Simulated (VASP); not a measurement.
# SiC in VASP: notebook

SiC is run at these levels: PBE+D4, PBE+D3(BJ); tasks: single point.

All numbers are computed with VASP 6.6.1; they aren't measurements. Logs are shortened: lines on timing, memory, paths and dates and some standing lists are left out, and cuts for length are marked.

### 1 The cell of the first run

The cell holds a slab with vacuum, 4 atoms: a = 3.091 Å, b = 3.091 Å, c = 17.500 Å, α = 90.00°, β = 90.00°, γ = 120.00°.

### 2 Single point, PBE+D4

INCAR reads:

```
PREC = Accurate ; ENCUT = 520
EDIFF = 1E-6 ; ISMEAR = 0
SIGMA = 0.05 ; LREAL = False
LASPH = True ; NELM = 120
ALGO = Normal ; ISIF = 2
LWAVE = False ; LCHARG = False
LDIPOL = True ; IDIPOL = 3
DIPOL = 0.5 0.5 0.356 ; GGA = PE
IVDW = 13 ; NBANDS = 16
GGA_COMPAT = False ; NELMDL = -8
```

KPOINTS reads:

```
regular mesh
0
Gamma
  9 9 1
```

POSCAR reads:

```
SiC
1.0
    3.0912139046      0.0000000000      0.0000000000
   -1.5456069523      2.6770697699      0.0000000000
    0.0000000000      0.0000000000     17.5000000000
C Si
2 2
Direct
    0.3333333333      0.6666666667      0.2571428571
    0.6666666667      1.3333333333      0.4548571429
    0.6666666667      0.3333333333      0.2571428571
    0.3333333333      1.6666666667      0.4548571429
```

Potentials or basis: VASP PAW PBE potentials, release 64 (C, Si).

Launch:

```sh
cat potpaw_PBE.64/C/POTCAR potpaw_PBE.64/Si/POTCAR > POTCAR
mpirun -np 1 vasp_std > vasp.out
```

OUTCAR:

```text
PREC = Accurate
   ENCUT = 520
   EDIFF = 1E-6
   ISMEAR = 0
   LREAL = False
   LASPH = True
   NELM = 120
   ISIF = 2
   GGA = PE
   IVDW = 13
   NELMDL = -8

 ion  position               nearest neighbor table
   1  0.333  0.667  0.257-   3 1.78   3 1.78   3 1.78
   2  0.667  0.333  0.455-   4 1.78   4 1.78   4 1.78
   3  0.667  0.333  0.257-   1 1.78   1 1.78   1 1.78
   4  0.333  0.667  0.455-   2 1.78   2 1.78   2 1.78

  LATTYP: Found a hexagonal cell.
 ALAT       =     3.0912139046
 C/A-ratio  =     5.6612064193

  Lattice vectors:

 A1 = (   3.0912139046,   0.0000000000,   0.0000000000)
 A2 = (  -1.5456069523,   2.6770697699,   0.0000000000)
 A3 = (   0.0000000000,   0.0000000000,  17.5000000000)

Analysis of symmetry for initial positions (statically):
=====================================================================
 Subroutine PRICEL returns:
 Original cell was already a primitive cell.

 Routine SETGRP: Setting up the symmetry group for a
 hexagonal supercell.

 Subroutine GETGRP returns: Found 12 space group operations
 (whereof  6 operations were pure point group operations)
 out of a pool of 24 trial point group operations.

The static configuration has the point symmetry C_3v.
 The point group associated with its full space group is D_3d.

Analysis of symmetry for dynamics (positions and initial velocities):
=====================================================================
 Subroutine PRICEL returns:
 Original cell was already a primitive cell.

 Routine SETGRP: Setting up the symmetry group for a
 hexagonal supercell.

 Subroutine GETGRP returns: Found 12 space group operations
 (whereof  6 operations were pure point group operations)
 out of a pool of 24 trial point group operations.

The dynamic configuration has the point symmetry C_3v.
 The point group associated with its full space group is D_3d.

 Subroutine INISYM returns: Found 12 space group operations
 (whereof  6 operations are pure point group operations),
 and found     1 'primitive' translations

----------------------------------------------------------------------------------------

                                     Primitive cell

  volume of cell :     144.8194

  direct lattice vectors                    reciprocal lattice vectors
     3.091213905  0.000000000  0.000000000     0.323497510  0.186771374  0.000000000
    -1.545606952  2.677069770  0.000000000     0.000000000  0.373542749  0.000000000
     0.000000000  0.000000000 17.500000000     0.000000000  0.000000000  0.057142857

  length of vectors
     3.091213905  3.091213905 17.500000000     0.373542749  0.373542749  0.057142857

  position of ions in fractional coordinates (direct lattice)
     0.333333333  0.666666667  0.257142857
     0.666666667  0.333333333  0.454857143
     0.666666667  0.333333333  0.257142857
     0.333333333  0.666666667  0.454857143

  ion indices of the primitive-cell ions
   primitive index   ion index
                 1           1
                 2           2
                 3           3
                 4           4

----------------------------------------------------------------------------------------

 KPOINTS: regular mesh

Automatic generation of k-mesh.
 Grid dimensions read from file:
 generate k-points for:    9    9    1

 Generating k-lattice:

  Cartesian coordinates                     Fractional coordinates (reciprocal lattice)
     0.035944168  0.020752375  0.000000000     0.111111111  0.000000000  0.000000000
     0.000000000  0.041504750  0.000000000     0.000000000  0.111111111  0.000000000
     0.000000000  0.000000000  0.057142857     0.000000000  0.000000000  1.000000000

  Length of vectors
     0.041504750  0.041504750  0.057142857

  Shift w.r.t. Gamma in fractional coordinates (k-lattice)
     0.000000000  0.000000000  0.000000000

 Subroutine IBZKPT returns following result:
 ===========================================

 Found     12 irreducible k-points:

 Following reciprocal coordinates:
            Coordinates               Weight
  0.000000  0.000000  0.000000      1.000000
  0.111111  0.000000  0.000000      6.000000
  0.222222 -0.000000  0.000000      6.000000
  0.333333 -0.000000  0.000000      6.000000
  0.444444 -0.000000  0.000000      6.000000
  0.111111  0.111111  0.000000      6.000000
  0.222222  0.111111  0.000000     12.000000
  0.333333  0.111111  0.000000     12.000000
  0.444444  0.111111  0.000000      6.000000
  0.222222  0.222222  0.000000      6.000000
  0.333333  0.222222  0.000000     12.000000
  0.333333  0.333333  0.000000      2.000000
   k-points           NKPTS =     12   k-points in BZ     NKDIM =     12   number of bands    NBANDS=     16
   number of dos      NEDOS =    301   number of ions     NIONS =      4
   total plane-waves  NPLWV =  80640
   dimension x,y,z NGX =    24 NGY =   24 NGZ =  140
   dimension x,y,z NGXF=    48 NGYF=   48 NGZF=  280
   ions per type =               2   2
   NGX,Y,Z   is equivalent  to a cutoff of  12.91, 12.91, 13.30 a.u.
   NGXF,Y,Z  is equivalent  to a cutoff of  25.81, 25.81, 26.60 a.u.
 SYSTEM =  unknown system
   PREC   = accura    normal or accurate (medium, high low for compatibility)
   ISTART =      0    job   : 0-new  1-cont  2-samecut
   ICHARG =      2    charge: 1-file 2-atom 10-const
   ISPIN  =      1    spin polarized calculation?
   LNONCOLLINEAR =      F non collinear calculations
   LSORBIT =      F    spin-orbit coupling
   LASPH  =      T    aspherical Exc in radial PAW
   ENCUT  =  520.0 eV  38.22 Ry    6.18 a.u.   5.75  5.75 32.54*2*pi/ulx,y,z
   NELM   =    120;   NELMIN=  2; NELMDL= -8     # of ELM steps
   EDIFF  = 0.1E-05   stopping-criterion for ELM
   LREAL  =      F    real-space projection
[... 7 lines left out ...]
   TEBEG  =    0.0;   TEEND  =   0.0 temperature during run
   PSTRESS=    0.0 pullay stress
   NELECT =      16.0000    total number of electrons
   NUPDOWN=      -1.0000    fix difference up-down
   EMIN   =  10.00;   EMAX   =-10.00  energy-range for DOS
   EFERMI =   0.00;   METHOD = LEGACY
   ISMEAR =     0;   SIGMA  =   0.05  broadening in eV -4-tet -1-fermi 0-gaus
   EFERMI_NEDOS =   21; number of points for ismear=-14 and -15
   IALGO  =     38    algorithm
   IMIX   =      4    mixing-type and parameters
     AMIX     =   0.40;   BMIX     =  1.00
     AMIX_MAG =   1.60;   BMIX_MAG =  1.00
  volume/ion in A,a.u.               =      36.20       244.32
  Fermi-wavevector in a.u.,A,eV,Ry     =   0.785548  1.484470  8.395954  0.617085
  Thomas-Fermi vector in A             =   1.889906
   LORBIT       =      0    0 simple, 1 ext, 2 COOP (PROOUT), +10 PAW based schemes
   GGA     = PE    functional components
   LHFCALC =     F    Hartree Fock is set to
   AEXX    =    0.0000 exact exchange contribution
   IVDW    =    13    specifies the selected vdW correction
   LEPSILON=     F    determine dielectric tensor
   LRPA    =     F    only Hartree local field effects (RPA)
 non-spin polarized calculation
 Gauss-broadening in eV      SIGMA  =   0.05
  energy-cutoff  :      520.00
  volume of cell :      144.82
 maximum number of plane-waves:      3928
 NGX is ok and might be reduce to    24
   NGX = 11   NGY = 11   NGZ = 65

 dipolmoment           0.000000      0.000000      0.000150 electrons x Angstroem

 number of electron      16.0000000 magnetization

 dipolmoment           0.000000      0.000000     -0.000001 electrons x Angstroem

 Free energy of the ion-electron system (eV)
  ---------------------------------------------------
  ext. energy  EPLUGINS =         0.00000000
  ---------------------------------------------------
  free energy    TOTEN  =       -28.13979256 eV

  energy without entropy =      -28.13979256  energy(sigma->0) =      -28.13979256

 E-fermi :  -1.1297     XC(G=0):  -4.3903

 val. band max:       -1.3780388239   @ k =   0.3333   0.2222   0.0000
 cond. band min:       0.9517725283   @ k =   0.4444   0.1111   0.0000
 fundamental gap:      2.3298113522
 Fermi energy:        -1.1296940471

 k-point     1 :       0.0000    0.0000    0.0000
  band No.  band energies     occupation
      1     -15.1261      2.00000
      2     -14.8504      2.00000
      3      -5.8297      2.00000
      4      -4.2512      2.00000
      5      -2.6262      2.00000
      6      -2.6262      2.00000
[... 8 lines left out ...]
     15       6.1824      0.00000
     16       6.2480      0.00000

 k-point     2 :       0.1111    0.0000    0.0000
  band No.  band energies     occupation
      1     -14.9212      2.00000
      2     -14.6486      2.00000
      3      -5.6127      2.00000
      4      -4.0590      2.00000
      5      -3.4702      2.00000
      6      -3.4047      2.00000
[... 8 lines left out ...]
     15       5.9123      0.00000
     16       6.4439      0.00000

 k-point     3 :       0.2222   -0.0000    0.0000
  band No.  band energies     occupation
      1     -14.3191      2.00000
      2     -14.0565      2.00000
      3      -5.3447      2.00000
      4      -5.2444      2.00000
      5      -4.9366      2.00000
      6      -3.4421      2.00000
[... 8 lines left out ...]
     15       5.4907      0.00000
     16       6.5998      0.00000

 k-point     4 :       0.3333   -0.0000    0.0000
  band No.  band energies     occupation
      1     -13.3752      2.00000
      2     -13.1346      2.00000
      3      -7.3574      2.00000
      4      -7.1960      2.00000
      5      -3.9466      2.00000
      6      -3.8658      2.00000
[... 8 lines left out ...]
     15       6.2986      0.00000
     16       7.6576      0.00000
[... 96 lines left out ...]
 k-point    10 :       0.2222    0.2222    0.0000
  band No.  band energies     occupation
      1     -12.8458      2.00000
      2     -12.6229      2.00000
      3      -7.5173      2.00000
      4      -7.3906      2.00000
      5      -5.4794      2.00000
      6      -5.3382      2.00000
[... 8 lines left out ...]
     15       6.4224      0.00000
     16       7.0345      0.00000

 k-point    11 :       0.3333    0.2222    0.0000
  band No.  band energies     occupation
      1     -11.8973      2.00000
      2     -11.7512      2.00000
      3      -8.5788      2.00000
      4      -8.4603      2.00000
      5      -6.2240      2.00000
      6      -6.0552      2.00000
[... 8 lines left out ...]
     15       6.9064      0.00000
     16       8.2223      0.00000

 k-point    12 :       0.3333    0.3333    0.0000
  band No.  band energies     occupation
      1     -11.4338      2.00000
      2     -11.4338      2.00000
      3      -8.5386      2.00000
      4      -8.5386      2.00000
      5      -7.0457      2.00000
      6      -6.8435      2.00000
[... 8 lines left out ...]
     15       7.3550      0.00000
     16       8.5207      0.00000

------------------------ aborting loop because EDIFF is reached ----------------------------------------

 vacuum level on the upper side and lower side of the slab       (xc-potential included)        -0.121        -0.123

  DFT-D4 for vdW energy calculation

  Edisp (eV):   -0.85332

  FORCE on cell =-STRESS in cart. coord.  units (eV):
  Direction    XX          YY          ZZ          XY          YZ          ZX
  --------------------------------------------------------------------------------------
  -------------------------------------------------------------------------------------
  Total       2.64132     2.64132    -0.62057    -0.00000     0.00000     0.00000
  in kB      29.22164    29.22164    -6.86557    -0.00000     0.00000     0.00000
  external pressure =       17.19 kB  Pullay stress =        0.00 kB

 VOLUME and BASIS-vectors are now :
 -----------------------------------------------------------------------------
  energy-cutoff  :      520.00
  volume of cell :      144.82
      direct lattice vectors                 reciprocal lattice vectors
     3.091213905  0.000000000  0.000000000     0.323497510  0.186771374  0.000000000
    -1.545606952  2.677069770  0.000000000     0.000000000  0.373542749  0.000000000
     0.000000000  0.000000000 17.500000000     0.000000000  0.000000000  0.057142857

 POSITION                                       TOTAL-FORCE (eV/Angst)
 -----------------------------------------------------------------------------------
     -0.00000      1.78471      4.50000         0.000000     -0.000000     -0.038303
      1.54561      0.89236      7.96000        -0.000000      0.000000      0.038303
      1.54561      0.89236      4.50000         0.000000      0.000000      0.210669
     -0.00000      1.78471      7.96000        -0.000000     -0.000000     -0.210669
 -----------------------------------------------------------------------------------
    total drift:                               -0.000000      0.000000     -0.000022

  FREE ENERGIE OF THE ION-ELECTRON SYSTEM (eV)
  ---------------------------------------------------
  free  energy   TOTEN  =       -28.9931110438 eV

  energy  without entropy=      -28.9931110438  energy(sigma->0) =      -28.99311104

 vacuum level on the upper side and lower side of the slab         3.715         3.715
```

It took 27 s on 1 thread of Intel Xeon (Emerald Rapids), shared host; peak memory 0.26 GiB.

Results:

```yaml
Free_energy: -28.9931 eV
Largest_force: 0.211 eV/Å
Band_gap_on_the_k_mesh: 2.33 eV (least direct gap 2.47 eV)
Dispersion_energy_per_atom: -0.213 eV
```

Forces in eV/Å, atoms in the order of the input:
```
C    0.000  0.000 -0.038
C    0.000  0.000  0.038
Si   0.000  0.000  0.211
Si   0.000  0.000 -0.211
```

Levels at points of the mesh, in eV from the valence-band top:
```tsv
k point	band 5	band 6	band 7	band 8	band 9	band 10	band 11	band 12
(0.00, 0.00, 0.00)	-1.25	-1.25	-1.19	-1.19	3.09	4.27	5.10	5.89
```

(Continued in part 2 of 2.)
